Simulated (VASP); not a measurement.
# Ba2CeHfO6 (Fm-3m) in VASP: vibrations by perturbation theory with PBE

Aim: the vibrations by perturbation theory of Ba2CeHfO6 with PBE.

Program: VASP 6.6.1. These are calculated values, not measurements. Logs are shortened: lines on timing, memory, paths and dates and some standing lists are left out, and cuts for length are marked.

## (1) The cell of the first run

The structure is cubic, space group Fm-3m (No. 225). Conventional cell: a = 8.684 Å, b = 8.684 Å, c = 8.684 Å, α = 90.00°, β = 90.00°, γ = 90.00°. Within 4.0 Å of Ba (site symmetry -43m) lie 12 O at 3.07 Å and 4 Ce at 3.76 Å and 4 Hf at 3.76 Å. Ce (site symmetry m-3m) has 6 O at 2.24 Å within 3.0 Å. Hf (site symmetry m-3m) has 6 O at 2.10 Å within 2.8 Å. Within 2.8 Å of O (site symmetry 4mm) lie 1 Hf at 2.10 Å and 1 Ce at 2.24 Å.

## (2) Vibrations by perturbation theory, PBE

INCAR

```
  PREC = Accurate
  ENCUT = 520
  EDIFF = 1E-8
  ISMEAR = 0
  SIGMA = 0.01
  LREAL = False
  LASPH = True
  NELM = 100
  ALGO = Normal
  ISIF = 2
  LWAVE = False
  LCHARG = False
  GGA = PE
  NBANDS = 50
  IBRION = 8
  NSW = 1
  LEPSILON = True
  KPAR = 2
```

KPOINTS

```
regular mesh
0
Gamma
  4 4 4
```

POSCAR

```
Ba2CeHfO6
1.0
    0.0000000000      4.3421066171      4.3421066171
    4.3421066171      0.0000000000      4.3421066171
    4.3421066171      4.3421066171      0.0000000000
Ba Ce Hf O
2 1 1 6
Direct
    0.2500000000      0.2500000000      0.2500000000
    0.7500000000      0.7500000000      0.7500000000
    0.0000000000      0.0000000000      0.0000000000
    0.5000000000      0.5000000000      0.5000000000
    0.7415615116      0.2584384884      0.2584384884
    0.2584384884      0.7415615116      0.7415615116
    0.2584384884      0.7415615116      0.2584384884
    0.7415615116      0.2584384884      0.7415615116
    0.2584384884      0.2584384884      0.7415615116
    0.7415615116      0.7415615116      0.2584384884
```

Potentials or basis: VASP PAW PBE potentials, release 64 (Ba_sv, Ce, Hf_pv, O).

The run is started by

```
> cat potpaw_PBE.64/Ba_sv/POTCAR potpaw_PBE.64/Ce/POTCAR potpaw_PBE.64/Hf_pv/POTCAR potpaw_PBE.64/O/POTCAR > POTCAR
> mpirun -np 2 vasp_std > vasp.out
```

OUTCAR:

```text
PREC = Accurate
   ENCUT = 520
   EDIFF = 1E-8
   ISMEAR = 0
   LREAL = False
   LASPH = True
   NELM = 100
   ISIF = 2
   GGA = PE
   IBRION = 8
   NSW = 1
   LEPSILON = True

 ion  position               nearest neighbor table
   1  0.250  0.250  0.250-   5 3.07   7 3.07   9 3.07   6 3.07   8 3.07   9 3.07   6 3.07   7 3.07
                            10 3.07   5 3.07   8 3.07  10 3.07   3 3.76   3 3.76   4 3.76   3 3.76
   2  0.750  0.750  0.750-   6 3.07   7 3.07   9 3.07   5 3.07   8 3.07   9 3.07   5 3.07   7 3.07
                            10 3.07   6 3.07   8 3.07  10 3.07   4 3.76   4 3.76   4 3.76   3 3.76
   3  0.000  0.000  0.000-   5 2.24   6 2.24   7 2.24   8 2.24   9 2.24  10 2.24   2 3.76   2 3.76
                             2 3.76   1 3.76   1 3.76   1 3.76   2 3.76   1 3.76
   4  0.500  0.500  0.500-   5 2.10   6 2.10   7 2.10   8 2.10   9 2.10  10 2.10   1 3.76   1 3.76
                             1 3.76   2 3.76   2 3.76   2 3.76   2 3.76   1 3.76
   5  0.742  0.258  0.258-   4 2.10   3 2.24   1 3.07   1 3.07   2 3.07   2 3.07
   6  0.258  0.742  0.742-   4 2.10   3 2.24   2 3.07   1 3.07   1 3.07   2 3.07
   7  0.258  0.742  0.258-   4 2.10   3 2.24   1 3.07   1 3.07   2 3.07   2 3.07
   8  0.742  0.258  0.742-   4 2.10   3 2.24   2 3.07   1 3.07   1 3.07   2 3.07
   9  0.258  0.258  0.742-   4 2.10   3 2.24   1 3.07   1 3.07   2 3.07   2 3.07
  10  0.742  0.742  0.258-   4 2.10   3 2.24   2 3.07   1 3.07   1 3.07   2 3.07

  LATTYP: Found a face centered cubic cell.
 ALAT       =     8.6842132342

[... 803 lines left out ...]
  7Z    -0.832547    0.000000   -0.420195    0.832547   -0.000000   -0.420195    0.000000    0.000000    0.077076    0.000000    0.000000    0.654934   -0.000000   -0.000000   -0.244501    0.000000    0.000000   -0.244501    0.000000   -0.000000   -2.256836    0.000000    0.000000    0.378997    0.000000   -1.667930    1.237610    0.000000    1.667930    1.237610
  8X    -0.420195   -0.000000    0.832547   -0.420195    0.000000   -0.832547    0.077076    0.000000   -0.000000    0.654934   -0.000000   -0.000000    1.237610    1.667930   -0.000000    1.237610   -1.667930    0.000000    0.378997   -0.000000   -0.000000   -2.256836    0.000000    0.000000   -0.244501   -0.000000   -0.000000   -0.244501    0.000000   -0.000000
  8Y    -0.000000    0.469560   -0.000000   -0.000000    0.469560   -0.000000   -0.000000    3.118083   -0.000000   -0.000000    1.798652   -0.000000    3.261242    1.237369   -0.000000   -3.261242    1.237369   -0.000000   -0.000000    4.371021    0.000000   -0.000000  -15.176351   -0.000000   -0.000000    1.237369    3.261242   -0.000000    1.237369   -3.261242
  8Z     0.832547   -0.000000   -0.420195   -0.832547    0.000000   -0.420195    0.000000    0.000000    0.077076    0.000000    0.000000    0.654934    0.000000    0.000000   -0.244501   -0.000000   -0.000000   -0.244501    0.000000    0.000000    0.378997    0.000000   -0.000000   -2.256836    0.000000    1.667930    1.237610    0.000000   -1.667930    1.237610
  9X    -0.420195   -0.832547    0.000000   -0.420195    0.832547    0.000000    0.077076    0.000000    0.000000    0.654934    0.000000   -0.000000    1.237610    0.000000   -1.667930    1.237610    0.000000    1.667930   -0.244501   -0.000000   -0.000000   -0.244501    0.000000   -0.000000   -2.256836    0.000000   -0.000000    0.378997    0.000000    0.000000
  9Y    -0.832547   -0.420195    0.000000    0.832547   -0.420195    0.000000   -0.000000    0.077076    0.000000   -0.000000    0.654934    0.000000   -0.000000   -0.244501    0.000000    0.000000   -0.244501    0.000000   -0.000000    1.237610   -1.667930   -0.000000    1.237610    1.667930    0.000000   -2.256836    0.000000   -0.000000    0.378997    0.000000
  9Z     0.000000    0.000000    0.469560    0.000000    0.000000    0.469560    0.000000    0.000000    3.118083    0.000000    0.000000    1.798652   -3.261242    0.000000    1.237369    3.261242    0.000000    1.237369    0.000000   -3.261242    1.237369    0.000000    3.261242    1.237369    0.000000   -0.000000  -15.176351    0.000000   -0.000000    4.371021
 10X    -0.420195    0.832547    0.000000   -0.420195   -0.832547    0.000000    0.077076    0.000000    0.000000    0.654934    0.000000   -0.000000    1.237610    0.000000    1.667930    1.237610    0.000000   -1.667930   -0.244501    0.000000   -0.000000   -0.244501   -0.000000   -0.000000    0.378997    0.000000    0.000000   -2.256836    0.000000   -0.000000
 10Y     0.832547   -0.420195    0.000000   -0.832547   -0.420195    0.000000   -0.000000    0.077076    0.000000   -0.000000    0.654934    0.000000    0.000000   -0.244501    0.000000   -0.000000   -0.244501    0.000000   -0.000000    1.237610    1.667930   -0.000000    1.237610   -1.667930   -0.000000    0.378997    0.000000    0.000000   -2.256836    0.000000
 10Z     0.000000    0.000000    0.469560    0.000000    0.000000    0.469560    0.000000    0.000000    3.118083    0.000000    0.000000    1.798652    3.261242    0.000000    1.237369   -3.261242    0.000000    1.237369    0.000000    3.261242    1.237369    0.000000   -3.261242    1.237369    0.000000   -0.000000    4.371021    0.000000   -0.000000  -15.176351

 Eigenvectors and eigenvalues of the dynamical matrix
   1 f  =   22.312514 THz   140.193659 2PiTHz  744.265346 cm-1    92.277101 meV
   2 f  =   14.105151 THz    88.625276 2PiTHz  470.497184 cm-1    58.334190 meV
   3 f  =   14.105151 THz    88.625276 2PiTHz  470.497184 cm-1    58.334190 meV
   4 f  =   13.701242 THz    86.087445 2PiTHz  457.024253 cm-1    56.663760 meV
   5 f  =   13.701242 THz    86.087445 2PiTHz  457.024253 cm-1    56.663760 meV
   6 f  =   13.701242 THz    86.087445 2PiTHz  457.024253 cm-1    56.663760 meV
[... 16 lines left out ...]
  23 f  =    1.771688 THz    11.131846 2PiTHz   59.097162 cm-1     7.327111 meV
  24 f  =    1.771688 THz    11.131846 2PiTHz   59.097162 cm-1     7.327111 meV
  25 f/i=    0.004189 THz     0.026320 2PiTHz    0.139726 cm-1     0.017324 meV
  26 f/i=    0.004189 THz     0.026320 2PiTHz    0.139726 cm-1     0.017324 meV
  27 f/i=    0.004189 THz     0.026320 2PiTHz    0.139726 cm-1     0.017324 meV
  28 f/i=    3.270003 THz    20.546033 2PiTHz  109.075551 cm-1    13.523639 meV
  29 f/i=    3.270003 THz    20.546033 2PiTHz  109.075551 cm-1    13.523639 meV
  30 f/i=    3.270003 THz    20.546033 2PiTHz  109.075551 cm-1    13.523639 meV

 MACROSCOPIC STATIC DIELECTRIC TENSOR IONIC CONTRIBUTION
 ------------------------------------------------------
          79.286446     0.000000    -0.000000
           0.000000    79.286446    -0.000000
          -0.000000    -0.000000    79.286446
 ------------------------------------------------------

 ELASTIC MODULI CONTR FROM IONIC RELAXATION (kBar)
 Direction    XX          YY          ZZ          XY          YZ          ZX
 --------------------------------------------------------------------------------
 XX         -77.9699     32.1797     32.1797     -0.0000      0.0000     -0.0000
 YY          32.1797    -77.9699     32.1797      0.0000     -0.0000      0.0000
 ZZ          32.1797     32.1797    -77.9699     -0.0000     -0.0000      0.0000
 XY          -0.0000      0.0000     -0.0000    -64.5821     -0.0000     -0.0000
 YZ           0.0000     -0.0000     -0.0000     -0.0000    -64.5821     -0.0000
 ZX          -0.0000      0.0000      0.0000     -0.0000     -0.0000    -64.5821
 --------------------------------------------------------------------------------

 PIEZOELECTRIC TENSOR IONIC CONTR  for field in x, y, z        (C/m^2)
          XX          YY          ZZ          XY          YZ          ZX
  --------------------------------------------------------------------------------
  x     0.00000    -0.00000    -0.00000    -0.00000     0.00000     0.00000
  y    -0.00000     0.00000    -0.00000    -0.00000     0.00000     0.00000
  z     0.00000    -0.00000    -0.00000    -0.00000     0.00000    -0.00000
```

Run time: 1.5 h. Hardware: 2 MPI ranks of Intel Xeon Platinum 8259CL at 2.50GHz (Skylake/Cascade Lake), shared host; peak memory 0.86 GiB.

Results:

| Quantity | Value |
| --- | --- |
| Electronic dielectric tensor (diagonal) | 5.09 |
| Born charges (mean of the diagonal) | Ba +2.72; Ce +5.37; Hf +6.28; O -2.85 e |
| Highest phonon frequency at Γ, LO-TO splitting left out | 744 cm⁻¹ |
| Most unstable mode | 109i cm⁻¹ |

Phonon frequencies in cm⁻¹ (negative: imaginary):
```csv
q point,frequencies
"(0.000, 0.000, 0.000)",-109 -109 -109 0 0 0 59 59 59 74 74 74 154 154 154 180 180 180 215 215 215 322 322 322 457 457 457 470 470 744
```

Electronic dielectric tensor:
```
5.09 0.00 0.00
0.00 5.09 0.00
0.00 0.00 5.09
```

Born effective charge tensors (e):
atom 1, Ba
```
2.72 0.00 0.00
0.00 2.72 0.00
0.00 0.00 2.72
```
atom 2, Ba
```
2.72 0.00 0.00
0.00 2.72 0.00
0.00 0.00 2.72
```
atom 3, Ce
```
5.37 0.00 0.00
0.00 5.37 0.00
0.00 0.00 5.37
```
atom 4, Hf
```
6.28 0.00 0.00
0.00 6.28 0.00
0.00 0.00 6.28
```
atom 5, O
```
-4.85  0.00  0.00
 0.00 -1.85  0.00
 0.00  0.00 -1.85
```
atom 6, O
```
-4.85  0.00  0.00
 0.00 -1.85  0.00
 0.00  0.00 -1.85
```
atom 7, O
```
-1.85  0.00  0.00
 0.00 -4.85  0.00
 0.00  0.00 -1.85
```
atom 8, O
```
-1.85  0.00  0.00
 0.00 -4.85  0.00
 0.00  0.00 -1.85
```
atom 9, O
```
-1.85  0.00  0.00
 0.00 -1.85  0.00
 0.00  0.00 -4.85
```
atom 10, O
```
-1.85  0.00  0.00
 0.00 -1.85  0.00
 0.00  0.00 -4.85
```

Caveat: some modes are imaginary; spin-orbit coupling is left out, which moves the levels of the heavy elements; the run has no spin polarisation. Spin polarisation is off, so any magnetic state and its effect on volume and gap are missing.
